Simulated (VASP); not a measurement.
# BN (P6_3mc) in VASP: further runs

BN is run at these levels: LDA; tasks: single point.

All numbers are computed with VASP 6.6.1; they aren't measurements. Logs are shortened: lines on timing, memory, paths and dates and some standing lists are left out, and cuts for length are marked.

## (1) The cell of the first run

The structure is hexagonal, space group P6_3mc (No. 186). The conventional cell has a = 2.523 Å, b = 2.523 Å, c = 4.174 Å, α = 90.00°, β = 90.00°, γ = 120.00°. B (site symmetry 3m) has 4 N at 1.48 to 1.80 Å within 2.0 Å. Within 2.0 Å of N (site symmetry 3m) lie 4 B at 1.48 to 1.80 Å.

## (2) Single point, LDA (atoms moved along the polar distortion)

The input, INCAR:

```
PREC = Accurate ; ENCUT = 600
EDIFF = 1E-6 ; ISMEAR = 0
SIGMA = 0.01 ; LREAL = False
LASPH = True ; NELM = 120
ALGO = Normal ; ISIF = 2
LWAVE = False ; LCHARG = False
GGA = CA ; NBANDS = 16
GGA_COMPAT = False
```

The input, KPOINTS:

```
regular mesh
0
Gamma
  12 12 6
```

The input, POSCAR:

```
BN
1.0
    2.5226838119      0.0000000000      0.0000000000
   -1.2613419059      2.1847082668      0.0000000000
    0.0000000000      0.0000000000      4.1743408214
B N
2 2
Direct
    0.3333333333      0.6666666667     -0.0284615584
    0.6666666667      0.3333333333      0.4715384416
    0.3333333333      0.6666666667      0.4024615584
    0.6666666667      0.3333333333      0.9024615584
```

Potentials or basis: VASP PAW LDA potentials, release 64 (B, N).

On the command line:

```console
> cat potpaw_LDA.64/B/POTCAR potpaw_LDA.64/N/POTCAR > POTCAR
> mpirun -np 1 vasp_std > vasp.out
```

OUTCAR:

```text
PREC = Accurate
   ENCUT = 600
   EDIFF = 1E-6
   ISMEAR = 0
   LREAL = False
   LASPH = True
   NELM = 120
   ISIF = 2
   GGA = CA

 ion  position               nearest neighbor table
   1  0.333  0.667  0.972-   4 1.48   4 1.48   4 1.48   3 1.80
   2  0.667  0.333  0.472-   3 1.48   3 1.48   3 1.48   4 1.80
   3  0.333  0.667  0.402-   2 1.48   2 1.48   2 1.48   1 1.80
   4  0.667  0.333  0.902-   1 1.48   1 1.48   1 1.48   2 1.80

  LATTYP: Found a hexagonal cell.
 ALAT       =     2.5226838119
 C/A-ratio  =     1.6547221660

  Lattice vectors:

 A1 = (   2.5226838119,   0.0000000000,   0.0000000000)
 A2 = (  -1.2613419059,   2.1847082668,   0.0000000000)
 A3 = (   0.0000000000,   0.0000000000,   4.1743408214)

Analysis of symmetry for initial positions (statically):
=====================================================================
 Subroutine PRICEL returns:
 Original cell was already a primitive cell.

 Routine SETGRP: Setting up the symmetry group for a
 hexagonal supercell.

 Subroutine GETGRP returns: Found 12 space group operations
 (whereof  6 operations were pure point group operations)
 out of a pool of 24 trial point group operations.

The static configuration has the point symmetry C_3v.
 The point group associated with its full space group is C_6v.

Analysis of symmetry for dynamics (positions and initial velocities):
=====================================================================
 Subroutine PRICEL returns:
 Original cell was already a primitive cell.

 Routine SETGRP: Setting up the symmetry group for a
 hexagonal supercell.

 Subroutine GETGRP returns: Found 12 space group operations
 (whereof  6 operations were pure point group operations)
 out of a pool of 24 trial point group operations.

The dynamic configuration has the point symmetry C_3v.
 The point group associated with its full space group is C_6v.

 Subroutine INISYM returns: Found 12 space group operations
 (whereof  6 operations are pure point group operations),
 and found     1 'primitive' translations

----------------------------------------------------------------------------------------

                                     Primitive cell

  volume of cell :      23.0062

  direct lattice vectors                    reciprocal lattice vectors
     2.522683812  0.000000000  0.000000000     0.396403226  0.228863509  0.000000000
    -1.261341906  2.184708267  0.000000000     0.000000000  0.457727018  0.000000000
     0.000000000  0.000000000  4.174340821     0.000000000  0.000000000  0.239558781

  length of vectors
     2.522683812  2.522683812  4.174340821     0.457727018  0.457727018  0.239558781

  position of ions in fractional coordinates (direct lattice)
     0.333333333  0.666666667  0.971538442
     0.666666667  0.333333333  0.471538442
     0.333333333  0.666666667  0.402461558
     0.666666667  0.333333333  0.902461558

  ion indices of the primitive-cell ions
   primitive index   ion index
                 1           1
                 2           2
                 3           3
                 4           4

----------------------------------------------------------------------------------------

 KPOINTS: regular mesh

Automatic generation of k-mesh.
 Grid dimensions read from file:
 generate k-points for:   12   12    6

 Generating k-lattice:

  Cartesian coordinates                     Fractional coordinates (reciprocal lattice)
     0.033033602  0.019071959  0.000000000     0.083333333 -0.000000000  0.000000000
     0.000000000  0.038143918  0.000000000     0.000000000  0.083333333  0.000000000
     0.000000000  0.000000000  0.039926464     0.000000000  0.000000000  0.166666667

  Length of vectors
     0.038143918  0.038143918  0.039926464

  Shift w.r.t. Gamma in fractional coordinates (k-lattice)
     0.000000000  0.000000000  0.000000000

 Subroutine IBZKPT returns following result:
 ===========================================

 Found     76 irreducible k-points:

 Following reciprocal coordinates:
            Coordinates               Weight
  0.000000  0.000000  0.000000      1.000000
  0.083333 -0.000000  0.000000      6.000000
  0.166667  0.000000  0.000000      6.000000
  0.250000 -0.000000  0.000000      6.000000
  0.333333 -0.000000  0.000000      6.000000
  0.416667  0.000000  0.000000      6.000000
[... 16 lines left out ...]
  0.250000 -0.000000  0.166667     12.000000
  0.333333 -0.000000  0.166667     12.000000
 [... further k-points ...]
   k-points           NKPTS =     76   k-points in BZ     NKDIM =     76   number of bands    NBANDS=     16
   number of dos      NEDOS =    301   number of ions     NIONS =      4
   total plane-waves  NPLWV =  14400
   dimension x,y,z NGX =    20 NGY =   20 NGZ =   36
   dimension x,y,z NGXF=    40 NGYF=   40 NGZF=   72
   ions per type =               2   2
   NGX,Y,Z   is equivalent  to a cutoff of  13.18, 13.18, 14.34 a.u.
   NGXF,Y,Z  is equivalent  to a cutoff of  26.36, 26.36, 28.67 a.u.
 SYSTEM =  unknown system
   PREC   = accura    normal or accurate (medium, high low for compatibility)
   ISTART =      0    job   : 0-new  1-cont  2-samecut
   ICHARG =      2    charge: 1-file 2-atom 10-const
   ISPIN  =      1    spin polarized calculation?
   LNONCOLLINEAR =      F non collinear calculations
   LSORBIT =      F    spin-orbit coupling
   LASPH  =      T    aspherical Exc in radial PAW
   ENCUT  =  600.0 eV  44.10 Ry    6.64 a.u.   5.04  5.04  8.34*2*pi/ulx,y,z
   NELM   =    120;   NELMIN=  2; NELMDL= -5     # of ELM steps
   EDIFF  = 0.1E-05   stopping-criterion for ELM
   LREAL  =      F    real-space projection
   EDIFFG = 0.1E-04   stopping-criterion for IOM
   NSW    =      0    number of steps for IOM
   IBRION =     -1    ionic relax: 0-MD 1-quasi-New 2-CG
   NFREE  =      0    steps in history (QN), initial steepest desc. (CG)
   ISIF   =      2    stress and relaxation
   ISYM   =      2    0-nonsym 1-usesym 2-fastsym
   POTIM  = 0.5000    time-step for ionic-motion
   TEBEG  =    0.0;   TEEND  =   0.0 temperature during run
   PSTRESS=    0.0 pullay stress
   NELECT =      16.0000    total number of electrons
   NUPDOWN=      -1.0000    fix difference up-down
   EMIN   =  10.00;   EMAX   =-10.00  energy-range for DOS
   EFERMI =   0.00;   METHOD = LEGACY
   ISMEAR =     0;   SIGMA  =   0.01  broadening in eV -4-tet -1-fermi 0-gaus
   EFERMI_NEDOS =   21; number of points for ismear=-14 and -15
   IALGO  =     38    algorithm
   IMIX   =      4    mixing-type and parameters
     AMIX     =   0.40;   BMIX     =  1.00
     AMIX_MAG =   1.60;   BMIX_MAG =  1.00
  volume/ion in A,a.u.               =       5.75        38.81
  Fermi-wavevector in a.u.,A,eV,Ry     =   1.450441  2.740936 28.623656  2.103779
  Thomas-Fermi vector in A             =   2.568053
   LORBIT       =      0    0 simple, 1 ext, 2 COOP (PROOUT), +10 PAW based schemes
   GGA     = CA    functional components
   LHFCALC =     F    Hartree Fock is set to
   AEXX    =    0.0000 exact exchange contribution
   IVDW    =     0    specifies the selected vdW correction
   LEPSILON=     F    determine dielectric tensor
   LRPA    =     F    only Hartree local field effects (RPA)
 non-spin polarized calculation
 Gauss-broadening in eV      SIGMA  =   0.01
  energy-cutoff  :      600.00
  volume of cell :       23.01
 maximum number of plane-waves:       779
   NGX = 11   NGY = 11   NGZ = 17

 number of electron      16.0000001 magnetization

 Free energy of the ion-electron system (eV)
  ---------------------------------------------------
  ext. energy  EPLUGINS =         0.00000000
  ---------------------------------------------------
  free energy    TOTEN  =       -37.86689239 eV

  energy without entropy =      -37.86689239  energy(sigma->0) =      -37.86689239

 E-fermi :   9.2823     XC(G=0): -13.2068

 val. band max:        9.1327888705   @ k =   0.0000   0.0000   0.0000
 cond. band min:      13.3923098413   @ k =   0.5000  -0.0000   0.3333
 fundamental gap:      4.2595209708
 Fermi energy:         9.2822748702

 k-point     1 :       0.0000    0.0000    0.0000
  band No.  band energies     occupation
      1     -12.7169      2.00000
      2      -8.3146      2.00000
      3      -2.9064      2.00000
      4       5.0994      2.00000
      5       5.0994      2.00000
      6       6.7811      2.00000
[... 8 lines left out ...]
     15      19.4266      0.00000
     16      23.2366      0.00000

 k-point     2 :       0.0833   -0.0000    0.0000
  band No.  band energies     occupation
      1     -12.5655      2.00000
      2      -8.2052      2.00000
      3      -2.7355      2.00000
      4       4.4516      2.00000
      5       4.8034      2.00000
      6       6.2598      2.00000
[... 8 lines left out ...]
     15      20.0023      0.00000
     16      22.9936      0.00000

 k-point     3 :       0.1667    0.0000    0.0000
  band No.  band energies     occupation
      1     -12.1158      2.00000
      2      -7.8920      2.00000
      3      -2.2289      2.00000
      4       2.8651      2.00000
      5       4.1059      2.00000
      6       4.9490      2.00000
[... 8 lines left out ...]
     15      21.3032      0.00000
     16      22.2877      0.00000

 k-point     4 :       0.2500   -0.0000    0.0000
  band No.  band energies     occupation
      1     -11.3831      2.00000
      2      -7.4345      2.00000
      3      -1.4105      2.00000
      4       0.9562      2.00000
      5       3.2763      2.00000
      6       3.3240      2.00000
[... 8 lines left out ...]
     15      22.6189      0.00000
     16      23.1883      0.00000

 k-point     5 :       0.3333   -0.0000    0.0000
  band No.  band energies     occupation
      1     -10.4048      2.00000
      2      -7.0010      2.00000
      3      -0.8224      2.00000
      4      -0.2721      2.00000
      5       1.5709      2.00000
      6       2.6665      2.00000
[... 8 lines left out ...]
     15      23.6151      0.00000
     16      24.1415      0.00000

 k-point     6 :       0.4167    0.0000    0.0000
  band No.  band energies     occupation
      1      -9.2828      2.00000
      2      -6.9710      2.00000
      3      -1.7570      2.00000
      4       0.0114      2.00000
      5       0.9578      2.00000
      6       2.2399      2.00000
[... 8 lines left out ...]
     15      23.9890      0.00000
     16      25.4861      0.00000
[... 267 lines left out ...]
 k-point    21 :       0.0833   -0.0000    0.1667
  band No.  band energies     occupation
      1     -12.3927      2.00000
      2      -8.8095      2.00000
      3      -1.8104      2.00000
      4       4.5608      2.00000
      5       4.9070      2.00000
      6       6.0832      2.00000
[... 8 lines left out ...]
     15      20.1580      0.00000
     16      22.7734      0.00000

 k-point    22 :       0.1667    0.0000    0.1667
  band No.  band energies     occupation
      1     -11.9456      2.00000
      2      -8.4600      2.00000
      3      -1.3646      2.00000
      4       3.0053      2.00000
      5       4.2174      2.00000
      6       4.7088      2.00000
[... 8 lines left out ...]
     15      21.3753      0.00000
     16      22.4192      0.00000

 k-point    23 :       0.2500   -0.0000    0.1667
  band No.  band energies     occupation
      1     -11.2183      2.00000
      2      -7.9329      2.00000
      3      -0.7476      2.00000
      4       1.2261      2.00000
      5       2.9794      2.00000
      6       3.4419      2.00000
[... 8 lines left out ...]
     15      22.9139      0.00000
     16      22.9557      0.00000

 k-point    24 :       0.3333   -0.0000    0.1667
  band No.  band energies     occupation
      1     -10.2505      2.00000
      2      -7.3711      2.00000
      3      -1.1068      2.00000
      4       0.7550      2.00000
      5       1.2695      2.00000
      6       2.7884      2.00000
[... 8 lines left out ...]
     15      23.9105      0.00000
     16      24.9053      0.00000

 [... further k-points ...]

------------------------ aborting loop because EDIFF is reached ----------------------------------------

  FORCE on cell =-STRESS in cart. coord.  units (eV):
  Direction    XX          YY          ZZ          XY          YZ          ZX
  --------------------------------------------------------------------------------------
  -------------------------------------------------------------------------------------
  Total        1.2030509      1.2030509      3.9461021      0.0000000      0.0000000      0.0000000
  in kB       83.7819400     83.7819400    274.8113851      0.0000000      0.0000000      0.0000000
  external PRESSURE =     147.4584217 kB  Pullay stress =       0.0000000 kB

 VOLUME and BASIS-vectors are now :
 -----------------------------------------------------------------------------
  energy-cutoff  :      600.00
  volume of cell :       23.01
      direct lattice vectors                 reciprocal lattice vectors
     2.522683812  0.000000000  0.000000000     0.396403226  0.228863509  0.000000000
    -1.261341906  2.184708267  0.000000000     0.000000000  0.457727018  0.000000000
     0.000000000  0.000000000  4.174340821     0.000000000  0.000000000  0.239558781

 POSITION                                       TOTAL-FORCE (eV/Angst)
 -----------------------------------------------------------------------------------
     -0.00000      1.45647      4.05553        -0.000000      0.000000      2.795353
      1.26134      0.72824      1.96836         0.000000      0.000000      2.795353
     -0.00000      1.45647      1.68001        -0.000000      0.000000     -2.795353
      1.26134      0.72824      3.76718         0.000000     -0.000000     -2.795353
 -----------------------------------------------------------------------------------
    total drift:                               -0.000000     -0.000000     -0.001132

  FREE ENERGIE OF THE ION-ELECTRON SYSTEM (eV)
  ---------------------------------------------------
  free  energy   TOTEN  =       -37.8668923862 eV

  energy  without entropy=      -37.8668923862  energy(sigma->0) =      -37.86689239
```

It took 36 s on 1 thread of Intel Xeon 8259CL, shared host; peak memory 0.14 GiB.

What came out:

| Item | Value |
| --- | --- |
| Free energy | -37.8669 eV |
| Pressure | 14.7 GPa |
| Largest force | 2.795 eV/Å |
| Band gap on the k mesh | 4.26 eV (least direct gap 6.66 eV) |

Forces on the atoms (eV/Å):
```
B    0.000  0.000  2.795
B    0.000  0.000  2.795
N    0.000  0.000 -2.795
N    0.000  0.000 -2.795
```

Caveat: the cell differs from its parent crystal (atoms moved along the polar distortion); the stress differs along the axes, from 8 to 27 GPa; forces of over 1 eV/Å act on the atoms, so gaps and moduli don't describe the material at rest.

## (3) Single point, LDA (atoms moved along the polar distortion)

The input, INCAR:

```
ALGO = Normal ; EDIFF = 1E-6
ENCUT = 600 ; GGA_COMPAT = F
ISIF = 2 ; ISMEAR = 0
LASPH = T ; LCHARG = T
LELF = T ; LREAL = F
LVHAR = T ; LWAVE = F
NBANDS = 16 ; NELM = 120
PREC = Accurate ; SIGMA = 0.01
```

The input, KPOINTS:

```
k-points
0
Gamma
  12 12 6
```

The input, POSCAR:

```
BN
1.0
    2.5226838119      0.0000000000      0.0000000000
   -1.2613419059      2.1847082668      0.0000000000
    0.0000000000      0.0000000000      4.1743408214
B N
2 2
Direct
    0.3333333333      0.6666666667     -0.0378811334
    0.6666666667      0.3333333333      0.4621188666
    0.3333333333      0.6666666667      0.4118811334
    0.6666666667      0.3333333333      0.9118811334
```

Potentials or basis: VASP PAW LDA potentials, release 64 (B, N).

On the command line:

```console
> cat potpaw_LDA.64/B/POTCAR potpaw_LDA.64/N/POTCAR > POTCAR
> mpirun -np 1 vasp_std > vasp.out
```

Wall time 45 s (1 thread of Intel Xeon 8259CL, shared host); peak memory 0.14 GiB.

The run converged. Its results:

| Quantity | Value |
| --- | --- |
| Free energy | -37.4407 eV |
| Pressure | 21.0 GPa |
| Largest force | 2.545 eV/Å |
| Band gap on the k mesh | 3.71 eV (least direct gap 6.25 eV) |

Forces in eV/Å, atoms in the order of the input:
```
B    0.000  0.000  2.545
B    0.000  0.000  2.545
N    0.000  0.000 -2.545
N    0.000  0.000 -2.545
```

Stress tensor (GPa, compression positive):
```
 9.29  0.00  0.00
 0.00  9.29  0.00
 0.00  0.00 44.38
```

Levels at points of the mesh, in eV from the valence-band top:
| k point | band 5 | band 6 | band 7 | band 8 | band 9 | band 10 | band 11 | band 12 |
| --- | --- | --- | --- | --- | --- | --- | --- | --- |
| (0.00, 0.00, 0.00) | -4.24 | -2.66 | -2.66 | 0.00 | 7.24 | 7.58 | 7.58 | 8.73 |
| (0.50, 0.00, 0.00) | -7.35 | -7.26 | -5.14 | -3.94 | 5.35 | 5.93 | 9.76 | 9.89 |
| (0.00, 0.00, 0.50) | -3.50 | -3.50 | -3.50 | -3.50 | 8.34 | 8.34 | 8.63 | 8.63 |
| (0.50, 0.00, 0.50) | -6.30 | -6.30 | -3.17 | -3.17 | 3.92 | 3.92 | 7.64 | 7.64 |

Caveat: the cell differs from its parent crystal (atoms moved along the polar distortion); the stress differs along the axes, from 9 to 44 GPa; forces of over 1 eV/Å act on the atoms, so gaps and moduli don't describe the material at rest.

[end of part 1 of 2]
